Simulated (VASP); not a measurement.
Sb: elastic constants with LDA

Crystal: Sb.

```
Sb
1.0
     2.15420    1.24373    3.75800
    -2.15420    1.24373    3.75800
     0.00000   -2.48746    3.75800
Sb
2
Cartesian
  0.0000 0.0000 8.6416
  0.0000 0.0000 2.6324
```

| Item | Value |
| --- | --- |
| Program | VASP 6.6.1 |
| Task | elastic constants |
| Functional | LDA |
| Potentials or basis | VASP PAW LDA potentials, release 64 (Sb) |
| Cutoff | 600 eV |
| k mesh | 6 × 6 × 6 |
| Occupations | fermi-dirac, width 0.05 eV |
| Spin | no spin polarisation |
| Dipole correction | no |
| Ions in elastic constants | relaxed |
| Further INCAR settings | ALGO = Normal; EDIFF = 1e-08; NBANDS = 12; IBRION = 6; POTIM = 0.015; NSW = 1; ISIF = 3 |

```
Voigt bulk modulus            : 43 GPa
Highest phonon frequency at Γ : 150 cm⁻¹
```

Phonon frequencies in cm⁻¹ (negative: imaginary):
```tsv
q point	frequencies
(0.000, 0.000, 0.000)	0 0 0 106 106 150
```

Elastic tensor in Voigt notation (GPa, in the Cartesian axes of the cell as first typed):
```
 95  22  25 -21   0   0
 22  95  25  21   0   0
 25  25  51   0   0   0
-21  21   0  34   0   0
  0   0   0   0  34 -21
  0   0   0   0 -21  37
```

Clamped-ion elastic tensor (GPa):
```
109  30  40 -28   0   0
 30 109  40  28   0   0
 40  40  71   0   0   0
-28  28   0  53   0   0
  0   0   0   0  53 -28
  0   0   0   0 -28  40
```

Note on the elastic constants: the cell is under a tension of 0.87 GPa (a pressure of −0.87 GPa), the mean of the first three numbers on the first "in kB" line of OUTCAR. With IBRION = 6, VASP's tables follow a convention in which the nine constants of the upper-left block (C11, C12, …, C33) lack the cell's pressure, while stability, moduli and sound speeds follow from the slopes of stress against strain, which include it. So 0.87 GPa was taken from those nine, and the others, such as C44, are unchanged.

Wall time 11 min on 1 thread of Intel Xeon 8259CL (shared host), peak memory 0.31 GiB.
